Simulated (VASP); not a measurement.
Wanted: the native input for a VASP 6.6.1 run.

| Item | Value |
| --- | --- |
| Task | single point |
| Functional | PBE |
| Dispersion | D3(BJ) |
| Potentials or basis | VASP PAW PBE potentials, release 64 (C) |
| Cutoff | 520 eV |
| k mesh | 18 × 18 × 18 |
| Occupations | gaussian, width 0.03 eV |
| Spin | no spin polarisation |
| Dipole correction | no |
| Further INCAR settings | ALGO = Normal; EDIFF = 1e-07; NBANDS = 16 |

The structure of C lies in POSCAR:

```
C
1.0
    1.2139528335      0.7008759952      7.1426992376
   -1.2139528335      0.7008759952      7.1426992376
    0.0000000000     -1.4017519905      7.1426992376
C
4
Direct
    0.0811523517      0.0811523517      0.0811523517
    0.9188476483      0.9188476483      0.9188476483
    0.2521616043      0.2521616043      0.2521616043
    0.7478383957      0.7478383957      0.7478383957
```

This cell differs from its parent crystal: strain -0.015 along x and y, +0.030 along z.

One way to write it, as run:

INCAR

```
PREC = Accurate ; ENCUT = 520
EDIFF = 1E-7 ; ISMEAR = 0
SIGMA = 0.03 ; LREAL = F
LASPH = T ; NELM = 80
ALGO = Normal ; ISIF = 2
LWAVE = F ; LCHARG = T
GGA = PE ; IVDW = 12
LELF = T ; LVHAR = T
NBANDS = 16
```

KPOINTS

```
Automatic mesh
0
Gamma
  18 18 18
```

Potentials or basis: VASP PAW PBE potentials, release 64 (C).

The run is started by

```sh
$ cat potpaw_PBE.64/C/POTCAR > POTCAR
$ mpirun -np 1 vasp_std > vasp.out
```

Results of the run:

```
Pressure                   : 13.6 GPa
Dispersion energy per atom : -0.145 eV
```

Caveat: the cell differs from its parent crystal (strain -0.015 along x and y, +0.030 along z); the stress differs along the axes, from -1 to 21 GPa.

Run time: 68 min on 1 thread of Intel Xeon 8259CL (shared host), peak memory 0.55 GiB.
